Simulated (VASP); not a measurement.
# CoO (F-43m) in VASP: notebook

The runs below take CoO through relaxation of cell and atoms, single point, with PBE.

Program: VASP 6.6.1. These are calculated values, not measurements. Logs are shortened: lines on timing, memory, paths and dates and some standing lists are left out, and cuts for length are marked.

## Step 1: The cell of the first run

The structure is cubic, space group F-43m (No. 216). The conventional cell has a = 4.500 Å, b = 4.500 Å, c = 4.500 Å, α = 90.00°, β = 90.00°, γ = 90.00°. Co (site symmetry -43m) has 4 O at 1.95 Å within 2.6 Å. O (site symmetry -43m) has 4 Co at 1.95 Å within 2.6 Å.

## Step 2: Relaxation of cell and atoms, PBE

The input, INCAR:

```
SYSTEM = CoO
PREC = Accurate ; ENCUT = 600
EDIFF = 1E-6 ; ISMEAR = 0
SIGMA = 0.1 ; LREAL = .False.
LASPH = .True. ; NELM = 80
ALGO = Normal ; ISIF = 3
LWAVE = .False. ; LCHARG = .False.
GGA = PE ; IBRION = 2
NSW = 80 ; EDIFFG = -0.01
```

The input, KPOINTS:

```
regular mesh
0
Gamma
  16 16 16
  0 0 0
```

The input, POSCAR:

```
CoO
1.0
    0.0000000000      2.2499728228      2.2499728228
    2.2499728228      0.0000000000      2.2499728228
    2.2499728228      2.2499728228      0.0000000000
Co O
1 1
Direct
    0.0000000000      0.0000000000      0.0000000000
    0.2500000000      0.2500000000      0.2500000000
```

Potentials or basis: VASP PAW PBE potentials, release 64 (Co, O).

Started as:

```console
$ cat potpaw_PBE.64/Co/POTCAR potpaw_PBE.64/O/POTCAR > POTCAR
$ mpirun -np 1 vasp_std > vasp.out
```

OUTCAR:

```text
SYSTEM = CoO
   PREC = Accurate
   ENCUT = 600
   EDIFF = 1E-6
   ISMEAR = 0
   LREAL = .False.
   LASPH = .True.
   NELM = 80
   ISIF = 3
   GGA = PE
   IBRION = 2
   NSW = 80
   EDIFFG = -0.01

 ion  position               nearest neighbor table
   1  0.000  0.000  0.000-   2 1.95   2 1.95   2 1.95   2 1.95
   2  0.250  0.250  0.250-   1 1.95   1 1.95   1 1.95   1 1.95

  LATTYP: Found a face centered cubic cell.
 ALAT       =     4.4999456456

  Lattice vectors:

 A1 = (   0.0000000000,   2.2499728228,   2.2499728228)
 A2 = (   2.2499728228,   0.0000000000,   2.2499728228)
 A3 = (   2.2499728228,   2.2499728228,   0.0000000000)

Analysis of symmetry for initial positions (statically):
=====================================================================
 Subroutine PRICEL returns:
 Original cell was already a primitive cell.

 Routine SETGRP: Setting up the symmetry group for a
 face centered cubic supercell.

 Subroutine GETGRP returns: Found 24 space group operations
 (whereof 24 operations were pure point group operations)
 out of a pool of 48 trial point group operations.

The static configuration has the point symmetry T_d .

Analysis of symmetry for dynamics (positions and initial velocities):
=====================================================================
 Subroutine PRICEL returns:
 Original cell was already a primitive cell.

 Routine SETGRP: Setting up the symmetry group for a
 face centered cubic supercell.

 Subroutine GETGRP returns: Found 24 space group operations
 (whereof 24 operations were pure point group operations)
 out of a pool of 48 trial point group operations.

The dynamic configuration has the point symmetry T_d .

 Subroutine INISYM returns: Found 24 space group operations
 (whereof 24 operations are pure point group operations),
 and found     1 'primitive' translations

----------------------------------------------------------------------------------------

                                     Primitive cell

  volume of cell :      22.7804

  direct lattice vectors                    reciprocal lattice vectors
     0.000000000  2.249972823  2.249972823    -0.222224906  0.222224906  0.222224906
     2.249972823  0.000000000  2.249972823     0.222224906 -0.222224906  0.222224906
     2.249972823  2.249972823  0.000000000     0.222224906  0.222224906 -0.222224906
[... 96 lines left out ...]
   NUPDOWN=      -1.0000    fix difference up-down
   EMIN   =  10.00;   EMAX   =-10.00  energy-range for DOS
   EFERMI =   0.00;   METHOD = LEGACY
   ISMEAR =     0;   SIGMA  =   0.10  broadening in eV -4-tet -1-fermi 0-gaus
   EFERMI_NEDOS =   21; number of points for ismear=-14 and -15
   IALGO  =     38    algorithm
   IMIX   =      4    mixing-type and parameters
     AMIX     =   0.40;   BMIX     =  1.00
     AMIX_MAG =   1.60;   BMIX_MAG =  1.00
  volume/ion in A,a.u.               =      11.39        76.86
  Fermi-wavevector in a.u.,A,eV,Ry     =   1.424245  2.691432 27.599055  2.028473
  Thomas-Fermi vector in A             =   2.544756
   LORBIT       =      0    0 simple, 1 ext, 2 COOP (PROOUT), +10 PAW based schemes
   GGA     = PE    functional components
   LHFCALC =     F    Hartree Fock is set to
   AEXX    =    0.0000 exact exchange contribution
   IVDW    =     0    specifies the selected vdW correction
   LEPSILON=     F    determine dielectric tensor
   LRPA    =     F    only Hartree local field effects (RPA)
 conjugate gradient relaxation of ions
 non-spin polarized calculation
 Gauss-broadening in eV      SIGMA  =   0.10
  energy-cutoff  :      600.00
  volume of cell :       22.78
 maximum number of plane-waves:       778
 NGX is ok and might be reduce to    28
   NGX = 13   NGY = 13   NGZ = 13

--------------------------------------- Ionic step        1  -------------------------------------------

 number of electron      14.9999999 magnetization

 Free energy of the ion-electron system (eV)
  ---------------------------------------------------
  ext. energy  EPLUGINS =         0.00000000
  ---------------------------------------------------
  free energy    TOTEN  =       -13.00778037 eV

  energy without entropy =      -12.99212167  energy(sigma->0) =      -12.99995102

------------------------ aborting loop because EDIFF is reached ----------------------------------------

  FORCE on cell =-STRESS in cart. coord.  units (eV):
  Direction    XX          YY          ZZ          XY          YZ          ZX
  --------------------------------------------------------------------------------------
  -------------------------------------------------------------------------------------
  Total       -2.0045977     -2.0045977     -2.0045977     -0.0000000      0.0000000     -0.0000000
  in kB     -140.9860042   -140.9860042   -140.9860042     -0.0000000      0.0000000     -0.0000000
  external PRESSURE =    -140.9860042 kB  Pullay stress =       0.0000000 kB
[... 59 lines left out ...]
--------------------------------------- Ionic step        3  -------------------------------------------

 number of electron      15.0000002 magnetization

 Free energy of the ion-electron system (eV)
  ---------------------------------------------------
  ext. energy  EPLUGINS =         0.00000000
  ---------------------------------------------------
  free energy    TOTEN  =       -13.10656091 eV

  energy without entropy =      -13.09250377  energy(sigma->0) =      -13.09953234

 E-fermi :   7.4030     XC(G=0): -11.7963

 val. band max:        7.4021108186   @ k =  -0.1875   0.2500   0.0625
 cond. band min:       7.4076150037   @ k =   0.5000   0.3750   0.0625
 fundamental gap:      0.0055041851
 Fermi energy:         7.4029947848

 k-point     1 :       0.0000    0.0000    0.0000
  band No.  band energies     occupation
      1     -13.7450      2.00000
      2       0.7899      2.00000
      3       0.7899      2.00000
      4       0.7899      2.00000
      5       5.9034      2.00000
      6       5.9034      2.00000
      7       7.6866      0.00006
      8       8.7890      0.00000
      9       8.7890      0.00000
     10       8.7890      0.00000
     11      22.3831      0.00000
[... 309 lines left out ...]
 k-point    24 :      -0.0625    0.0625    0.0000
  band No.  band energies     occupation
      1     -13.6739      2.00000
      2       0.5873      2.00000
      3       0.8238      2.00000
      4       0.8270      2.00000
      5       5.8493      2.00000
      6       5.9068      2.00000
      7       7.9982      0.00000
      8       8.6328      0.00000
      9       8.7620      0.00000
     10       8.7927      0.00000
     11      21.4360      0.00000

 [... further k-points ...]
[... 5 lines left out ...]
  --------------------------------------------------------------------------------------
  -------------------------------------------------------------------------------------
  Total       -0.0061908     -0.0061908     -0.0061908      0.0000000      0.0000000     -0.0000000
  in kB       -0.4780807     -0.4780807     -0.4780807      0.0000000      0.0000000     -0.0000000
  external PRESSURE =      -0.4780807 kB  Pullay stress =       0.0000000 kB
[... 17 lines left out ...]
  FREE ENERGIE OF THE ION-ELECTRON SYSTEM (eV)
  ---------------------------------------------------
  free  energy   TOTEN  =       -13.1065609074 eV

  energy  without entropy=      -13.0925037675  energy(sigma->0) =      -13.09953234

 reached required accuracy - stopping structural energy minimisation
```

OSZICAR:

```text
N       E                     dE             d eps       ncg     rms          rms(c)
DAV:   1     0.994947435567E+02    0.99495E+02   -0.78484E+03  3190   0.167E+03
[... 28 lines left out ...]
DAV:   1    -0.134818116237E+02   -0.41429E+00   -0.69137E+00  3277   0.478E+01    0.436E+00
DAV:   2    -0.131747354385E+02    0.30708E+00   -0.15297E+00  3622   0.266E+01    0.232E+00
DAV:   3    -0.131397818831E+02    0.34954E-01   -0.48705E-01  4435   0.146E+01    0.161E+00
DAV:   4    -0.131107273512E+02    0.29055E-01   -0.77478E-02  4606   0.605E+00    0.651E-01
DAV:   5    -0.131066917601E+02    0.40356E-02   -0.63361E-03  4685   0.114E+00    0.103E-01
DAV:   6    -0.131065528095E+02    0.13895E-03   -0.46369E-04  3809   0.312E-01    0.330E-02
DAV:   7    -0.131065612594E+02   -0.84499E-05   -0.23891E-05  3664   0.746E-02    0.636E-03
DAV:   8    -0.131065609074E+02    0.35200E-06   -0.76405E-07  2342   0.179E-02
   3 F= -.13106561E+02 E0= -.13099532E+02  d E =-.987805E-01
```

It took 54 s on 1 thread of Intel Xeon 6975P-C (Granite Rapids), shared host; peak memory 0.2 GiB.

What came out:

```
Free energy                            : -13.1066 eV
Relaxed volume                         : 10.37 Å³/atom
Relaxed cell                           : a = 3.084 Å, b = 3.084 Å, c = 3.084 Å, α = 60.00°, β = 60.00°, γ = 60.00°
Space group after relaxing (to 0.05 Å) : F-43m (No. 216)
Energy gained by relaxing              : 49.4 meV/atom
Ionic steps                            : 3
Pressure after relaxing                : 0.0 GPa
```

Step by step:
| step | energy change (eV) | largest force (eV/Å) | pressure (GPa) | volume (Å³) |
| --- | --- | --- | --- | --- |
| 1 | 0.0000 | 0.0000 | -14.10 | 22.78 |
| 2 | -0.0597 | 0.0000 | 11.89 | 19.63 |
| 3 | -0.0988 | 0.0000 | -0.05 | 20.75 |

Final structure:
```
CELL_PARAMETERS angstrom
0.00000 2.18093 2.18093
2.18093 0.00000 2.18093
2.18093 2.18093 0.00000
ATOMIC_POSITIONS crystal
Co 0.00000 0.00000 0.00000
O 0.25000 0.25000 0.25000
```

Levels at points of the mesh, in eV from the Fermi level:
| k point | band 5 | band 6 | band 7 | band 8 | band 9 | band 10 |
| --- | --- | --- | --- | --- | --- | --- |
| (0.00, 0.00, 0.00) | -1.50 | -1.50 | 0.28 | 1.39 | 1.39 | 1.39 |
| (0.50, 0.00, 0.00) | -1.31 | -1.31 | -1.29 | 0.43 | 0.43 | 6.14 |
| (0.50, 0.50, 0.00) | -2.30 | -1.08 | -0.89 | -0.54 | -0.54 | 5.84 |

Caveat: an odd number of electrons without spin polarisation forces a metal; a magnetic or distorted state may lie lower; the run has no spin polarisation; semilocal functionals often make such compounds metallic where correlation or magnetic order opens a gap, which also shifts bond lengths. With open d or f shells a metallic result of PBE can be an artefact of self-interaction; +U or a hybrid may open a gap.

(Continued in part 2 of 2.)
